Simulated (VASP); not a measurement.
Here is a VASP 6.6.1 calculation.

Contents of INCAR:

```
SYSTEM = Au
PREC = Accurate
ENCUT = 400
EDIFF = 1E-6
ISMEAR = -1
SIGMA = 0.08
LREAL = .FALSE.
LASPH = .TRUE.
NELM = 120
ALGO = Normal
ISIF = 2
LWAVE = .FALSE.
LCHARG = .TRUE.
LDIPOL = .TRUE.
IDIPOL = 3
DIPOL = 0.5 0.5 0.500
LELF = .TRUE.
LVHAR = .TRUE.
LVACPOTAV = .TRUE.
NBANDS = 18
GGA_COMPAT = .FALSE.
NELMDL = -8
```

KPOINTS

```
Automatic mesh
0
G
  14 14 1
  0 0 0
```

Contents of POSCAR:

```
Au
1.0
    2.8625268927      0.0000000000      0.0000000000
    0.0000000000      2.8625268927      0.0000000000
    0.0000000000      0.0000000000     18.0241000000
Au
2
Direct
    0.2500000000      0.2500000000      0.4438498406
    0.7500000000      0.7500000000      0.5561501594
```

Potentials or basis: VASP PAW LDA potentials, release 64 (Au).

Launch:

```console
$ cat potpaw_LDA.64/Au/POTCAR > POTCAR
$ mpirun -np 1 vasp_std > vasp.out
```

(1) What does it give for the band gap on the k mesh?

(2) What does it give for the largest force?

## Answers

(1) zero (bands 11 and 12 overlap by 5.26 eV).

(2) 0.253 eV/Å.

Caveat: spin-orbit coupling is left out, which moves the levels of the heavy elements.

Timing: the LDA single point behind this (2 atoms in its input) took 54 s of wall time on one MPI rank of Intel Xeon 8481C. The host was shared with other jobs.
